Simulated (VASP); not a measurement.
Wanted: the native input for a VASP 6.6.1 run.

```yaml
Task: electric field gradients
Functional: PBE
Potentials_or_basis: VASP PAW PBE potentials, release 64 (Cs_sv)
Cutoff: 520 eV
k_mesh: 11 × 11 × 11
Occupations: fermi-dirac, width 0.05 eV
Spin: no spin polarisation
Dipole_correction: no
Further_INCAR_settings: ALGO = Normal; EDIFF = 1e-08; NBANDS = 10
```

The structure of Cs lies in POSCAR:

```
Cs
1.0
    4.9709918362      0.0000000000      0.0000000000
    0.0000000000      4.9709918362      0.0000000000
    0.0000000000      0.0000000000      5.0212038749
Cs
1
Direct
    0.0000000000      0.0000000000      0.0000000000
```

This cell differs from its parent crystal: x and y stretched by -1 %, z held.

The input as run:

INCAR

```
ALGO = Normal ; EDIFF = 1E-8
ENCUT = 520 ; GGA = PE
ISIF = 2 ; ISMEAR = -1
LASPH = T ; LCHARG = F
LEFG = T ; LREAL = F
LWAVE = F ; NBANDS = 10
NELM = 60 ; PREC = Accurate
SIGMA = 0.05
```

KPOINTS

```
k-points
0
Gamma
  11 11 11
```

Potentials or basis: VASP PAW PBE potentials, release 64 (Cs_sv).

The run is started by

```console
$ cat potpaw_PBE.64/Cs_sv/POTCAR > POTCAR
$ mpirun -np 1 vasp_std > vasp.out
```

It gave:

```yaml
Pressure: 0.1 GPa
Band_gap_on_the_k_mesh: zero (an odd number of electrons rules out a gap without spin polarisation)
Largest_electric_field_gradient_by_atom: Cs -0.8 V/Å²
```

Caveat: the cell differs from its parent crystal (x and y stretched by -1 %, z held); without QUAD_EFG the Cq values of the log hold for a quadrupole moment of 1 mb, not for the nuclei; spin-orbit coupling is left out, which moves the levels of the heavy elements.

It took 2.4 min on 1 thread of Intel Xeon 8259CL, with other jobs on the host, peak memory 0.33 GiB.
